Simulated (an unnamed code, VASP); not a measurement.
This is a calculation of V for VASP 6.6.1.

The input INCAR:

```
SYSTEM = V
ALGO     = Normal         ! electronic algorithm
EDIFF    = 1E-6           ! SCF threshold, eV
ENCUT    = 520            ! plane-wave cutoff, eV
GGA      = PS             ! functional
ISIF     = 2              ! what is computed and relaxed
ISMEAR   = -1             ! smearing method
ISPIN    = 2              ! spin polarisation
LASPH    = .True.         ! aspherical terms in the spheres
LCHARG   = .True.         ! write CHGCAR
LELF     = .True.         ! ELF
LMAXMIX  = 4              ! l up to which the mixer works
LORBIT   = 11             ! projections on sites
LREAL    = .False.        ! projectors in reciprocal space
LVHAR    = .True.       
LWAVE    = .False.        ! write WAVECAR
MAGMOM   = 4 4            ! initial moments
NBANDS   = 24             ! bands
NELM     = 150            ! most SCF steps
NUPDOWN  = 8.0            ! fixed moment
PREC     = Accurate       ! precision mode
SIGMA    = 0.05           ! smearing width, eV
```

The input KPOINTS:

```
k-points
0
Gamma
  10 10 5
  0 0 0
```

File POSCAR:

```
V
1.0
    2.6042941027      0.0000000000      0.0000000000
   -1.3021470513      2.2553848518      0.0000000000
    0.0000000000      0.0000000000      4.7233360000
V
2
Direct
    0.3333333333      0.6666666667      0.2500000000
    0.6666666667      0.3333333333      0.7500000000
```

Potentials or basis: VASP PAW PBE potentials, release 64 (V_sv).

Launch:

```bash
$ cat potpaw_PBE.64/V_sv/POTCAR > POTCAR
$ mpirun -np 1 vasp_std > vasp.out
```

Translate it to the unnamed code. Potentials there: unnamed-code PAW.

As run (the cutoff follows the program's own potentials):

The input input.yaml:

```yaml
crystal:
  lattice:
    - [2.6042941027, 0.0, 0.0]
    - [-1.3021470513, 2.2553848518, 0.0]
    - [0.0, 0.0, 4.723336]
  atoms:
    - { symbol: V, position: [0.3333333333, 0.6666666667, 0.25], spin: 4.0 }
    - { symbol: V, position: [0.6666666667, 0.3333333333, 0.75], spin: 4.0 }
hamiltonian:
  xc: pbesol
  pseudopotentials: { kind: paw }
magnetization:
  spin_polarized: true
  initial_magnetization: 8.0
  spin_locking: { lock_magnetization: hard }
kpoints:
  mp_grid: { grid: [10, 10, 5] }
scf:
  occupations: { method: fermi_dirac, width: 0.05 }
  lower_state_search: "off"
output:
  forces: true
  stress: true
  eigenvalues: true
```

Potentials or basis: unnamed-code PAW.

Launch:

```sh
$ dft run input.yaml --threads 2 --pin off --max-ram 5632MiB --backend cpu --events-out ev --progress --plain --runs-dir out
```

Both were run:

|  | VASP | unnamed code | unnamed code less VASP |
| --- | --- | --- | --- |
| net moment per atom (μB) | 4.00 | 4.00 | 0.000 |
| size of the moment on the site where the two differ most (μB) | 3.29 | 3.09 | -0.200 |

VASP's potentials were made for PBE, not for PBEsol. Site moments also hang on the region over which each program counts them.

Cost of the runs:

- unnamed code: 2 s of wall time on 2 threads of an Arm Neoverse V1, started by `dft run input.yaml --threads 2 --pin off --max-ram 5632MiB --backend cpu --events-out ev --progress --plain --runs-dir out`.

Each run was timed once on a host shared with other jobs, which can slow it. A run may also have computed things that aren't shown. The unnamed code was a development build.
